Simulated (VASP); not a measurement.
**HC6: single point with PBE**

System: HC6, a wire with vacuum.

```
C H
1.0
     4.93269    0.00000    0.00000
     0.00000    8.52230    0.00000
     0.00000    0.00000   22.94161
C H
12 2
Direct
  0.00000 0.00000 0.17436
  0.50000 0.00000 0.17436
  0.25000 0.00000 0.20539
  0.75000 0.00000 0.20539
  0.25000 0.00000 0.26746
  0.75000 0.00000 0.26746
  0.00000 0.00000 0.29771
  0.50000 0.00000 0.29771
  0.00000 0.00000 0.36262
  0.50000 0.00000 0.36262
  0.25000 0.00000 0.38976
  0.75000 0.00000 0.38976
  0.05911 0.00000 0.54668
  0.19089 0.00000 0.54668
```

```json
{
 "Program": "VASP 6.6.1",
 "Task": "single point",
 "Functional": "PBE",
 "Potentials or basis": "VASP PAW PBE potentials, release 64 (C, H)",
 "Cutoff": "520 eV",
 "k mesh": "6 × 3 × 1",
 "Occupations": "gaussian, width 0.1 eV",
 "Spin": "no spin polarisation",
 "Dipole correction": "yes",
 "Further INCAR settings": "ALGO = Normal; EDIFF = 1e-06; NBANDS = 38; NELMDL = -8"
}
```

```
Largest force          : 4.892 eV/Å
Band gap on the k mesh : 0.09 eV
```

Forces on the atoms (eV/Å):
```
C   -0.002  0.000  1.706
C    0.002  0.000  1.704
C    0.001  0.000 -3.302
C   -0.001  0.000 -3.299
C    0.004  0.000  1.544
C   -0.004  0.000  1.546
C    0.003  0.000  0.007
C   -0.003  0.000  0.000
C    0.000  0.000  0.050
C    0.001  0.000  0.004
C    0.018  0.000  0.005
C   -0.016  0.000  0.042
H   -4.892  0.000 -0.002
H    4.889  0.000 -0.005
```

Levels at points of the mesh, in eV from the valence-band top:
| k point | band 22 | band 23 | band 24 | band 25 | band 26 | band 27 | band 28 | band 29 |
| --- | --- | --- | --- | --- | --- | --- | --- | --- |
| (0.00, 0.00, 0.00) | -1.92 | -0.40 | -0.27 | -0.23 | 0.65 | 0.70 | 1.05 | 2.47 |
| (0.50, 0.00, 0.00) | -1.54 | -1.53 | 0.00 | 0.00 | 0.09 | 0.10 | 3.08 | 3.08 |

It took 10 min on 1 thread of Oxide Virtual Turin-like Processor, with other jobs on the host, peak memory 0.89 GiB.
